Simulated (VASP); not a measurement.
Here is a VASP 6.6.1 calculation.

INCAR

```
SYSTEM = Ga7N8
  PREC = Accurate
  ENCUT = 520
  EDIFF = 1E-6
  ISMEAR = 0
  SIGMA = 0.01
  LREAL = Auto
  LASPH = .TRUE.
  NELM = 150
  ALGO = Normal
  ISIF = 2
  LWAVE = .FALSE.
  LCHARG = .FALSE.
  ISPIN = 2
  MAGMOM = 0 0 0 0 0 0 0 0.25 0 0 0 0.25 0.25 0.25 0
  LORBIT = 11
  GGA = PE
  NBANDS = 82
```

Contents of KPOINTS:

```
Automatic mesh
0
G
  3 3 3
  0 0 0
```

POSCAR

```
Ga7N8
1.0
    0.0000000000      0.0000000000     -5.2430304920
   -3.2184289239      5.5744824167      0.0000000000
    6.4368578478      0.0000000000      0.0000000000
Ga N
7 8
Direct
   -0.0000653345      0.8310918113      0.1614717670
   -0.0000337262      0.3399917892      0.6705586588
   -0.0000687878      0.8312771255      0.6705279327
    0.5047669536      0.1646587851      0.3369680152
    0.5047378360      0.6729852731      0.3369429160
    0.5046051424      0.1647330298      0.8287599128
    0.5044150978      0.6674393261      0.8341391431
    0.5711955281      0.3341401926      0.1676053477
    0.6300219059      0.8327429039      0.1647866164
    0.6299954690      0.3367885963      0.6689104730
    0.6299584321      0.8328313002      0.6688825791
    0.1385268219      0.1487601947      0.3528068865
    0.1384635636      0.7046036265      0.3527134164
    0.1383800107      0.1490912022      0.7974526764
    0.1296170985      0.6674241427      0.8340964862
```

Potentials or basis: VASP PAW PBE potentials, release 64 (Ga_d, N).

Launch:

```bash
$ cat potpaw_PBE.64/Ga_d/POTCAR potpaw_PBE.64/N/POTCAR > POTCAR
$ mpirun -np 1 vasp_std > vasp.out
```

(1) Estimate the site moments.

(2) Estimate the largest force.

(3) What does it give for the net moment?

Results:

(1) Ga -0.01, -0.00 (each value once); N +0.06, -0.01, +0.39, +0.38, +0.00 (each value once) μB.

(2) 0.371 eV/Å.

(3) 1.67 μB per cell.

Caveat: the k points lie up to 0.40 Å⁻¹ apart; the cell differs from its parent crystal (atoms taken out, then relaxed in part); a moment this small can come from the mesh or the smearing.

Run time: the PBE single point behind this (15 atoms in its input) took 37 min of wall time on one MPI rank of Intel Xeon Platinum 8488C (Sapphire Rapids). The host was shared, so the time is rough.
